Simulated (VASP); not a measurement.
CdTe, 2 atoms in the cell. The structure is trigonal, space group R3m (No. 160). The conventional cell has a = 4.644 Å, b = 4.644 Å, c = 10.578 Å, α = 90.00°, β = 90.00°, γ = 120.00°. Cd (site symmetry 3m) has 4 Te at 2.64 to 2.82 Å within 3.5 Å. Within 3.5 Å of Te (site symmetry 3m) lie 4 Cd at 2.64 to 2.82 Å.  This cell differs from its parent crystal: ratio of the length along [111] to the lengths across it x 0.93, volume and fractional coordinates fixed.

```yaml
Program: VASP 6.6.1
Task: single point
Functional: PBE
Potentials_or_basis: VASP PAW PBE potentials, release 64 (Cd, Te)
Cutoff: 500 eV
k_mesh: 8 × 8 × 8
Occupations: gaussian, width 0.05 eV
Spin: no spin polarisation
Dipole_correction: no
Further_INCAR_settings: ALGO = Normal; EDIFF = 1e-06; NBANDS = 16
```

Potentials or basis: VASP PAW PBE potentials, release 64 (Cd, Te).

Run with:

```sh
$ cat potpaw_PBE.64/Cd/POTCAR potpaw_PBE.64/Te/POTCAR > POTCAR
$ mpirun -np 1 vasp_std > vasp.out
```

Hardware: 1 thread of Intel(R) Xeon(R) Platinum 8375C CPU @ 2.90GHz (Ice Lake), with other jobs on the host.

Task: How long does it take, and how much memory?

Result: Run time: 48 s on 1 thread of Intel(R) Xeon(R) Platinum 8375C CPU @ 2.90GHz (Ice Lake), on a shared host, peak memory 0.22 GiB. Counts: scf iterations 13, k points 65.
